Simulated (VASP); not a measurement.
CsPbCl3:

```
CELL_PARAMETERS angstrom
5.67984 0.00000 0.00000
0.00000 5.67984 0.00000
0.00000 0.00000 5.67984
ATOMIC_POSITIONS crystal
Cs 0.00000 0.00000 0.00000
Pb 0.50000 0.50000 0.50000
Cl 0.00000 0.50000 0.50000
Cl 0.50000 0.00000 0.50000
Cl 0.50000 0.50000 0.00000
```

Base run:

* Program: VASP 6.6.1
* Functional: PBE
* Dispersion: D3(BJ)
* Potentials or basis: VASP PAW PBE potentials, release 64 (Cs_sv, Pb_d, Cl)
* Cutoff: 500 eV
* k mesh: 4 × 4 × 4
* Occupations: gaussian, width 0.1 eV
* Spin: no spin polarisation

Its results: band gap on the k mesh 2.10 eV; pressure -0.1 GPa.

Q: The run is repeated on the same cell with these changes: k mesh from 4 × 4 × 4 to 2 × 2 × 2. What comes out?

A: Band gap on the k mesh 2.04 eV; pressure 0.9 GPa.

Caveats: some runs use coarse meshes; spin-orbit coupling is left out, which moves the levels of the heavy elements.

A k mesh can miss the band edges.

Timing: of two timed runs behind this (PBE+D3(BJ) single point; inputs of 5 atoms), the shorter needed 35 s of wall time and the longer 50 s, on one MPI rank of Intel Xeon Platinum 8375C (Ice Lake). The hosts were shared with other jobs, which can slow a run.
